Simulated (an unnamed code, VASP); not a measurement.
One calculation of ZnO, two programs

```
Zn O
1.0
     3.20539    0.00000    0.00000
    -1.60270    2.77595    0.00000
     0.00000    0.00000    5.13535
Zn O
2 2
Cartesian
  1.6027 0.9253 0.0000
  0.0000 1.8506 2.5677
  0.0000 1.8506 4.5140
  1.6027 0.9253 1.9464
```

Alike in both runs: task single point; functional r2SCAN; dispersion rVV10; k mesh 9 × 9 × 5; occupations fermi-dirac, width 0.05 eV; no spin polarisation.

|  | VASP | unnamed code |
| --- | --- | --- |
| version | VASP 6.6.1 | unnamed code |
| potentials or method | VASP PAW PBE potentials, release 64 (Zn, O_h) | unnamed-code PAW |
| plane-wave cutoff (eV) | 1480 | 500 |
| valence electrons in the cell | 36 | 36 |

|  | VASP | unnamed code | unnamed code less VASP |
| --- | --- | --- | --- |
| gap on the k mesh at the Fermi level (eV) | 1.24 | 1.24 | -0.003 |
| least direct gap on the mesh (eV) | 1.24 | 1.24 | -0.003 |
| pressure (GPa) | 5.1 | 3.9 | -1.21 |
| traceless stress, the component that is largest in VASP (GPa) | 1.25 | 1.19 | -0.054 |
| rms of the force components (eV/Å) | 0.050 | 0.049 | -0.0014 |

VASP's potentials were made for PBE, not for r2SCAN. Atom by atom the forces differ by 0.001 eV/Å (rms over components).

Noted on the unnamed code's run: odd divisions of the mesh miss points on the zone boundary, where band edges often lie, so the gap on the mesh can be too wide.

How long it took:

|  | VASP | unnamed code |
| --- | --- | --- |
| wall time | not given | 3.1 s |
| run on | 1 core | 2 threads |
| processor | Intel Xeon Platinum 8124M (Skylake/Cascade Lake) | Intel Xeon 6975P-C (Granite Rapids) |
| launch command | `mpirun -np 1 vasp_std > vasp.out` | `dft run input.yaml --threads 2 --pin off --max-ram 5120MiB --backend cpu --events-out ev --progress --plain --runs-dir out` |

Each time is that of a single run on a host shared with other jobs, which can slow it. A time includes anything else that the run computed. The unnamed code was a development build. These times show the scale of the cost.
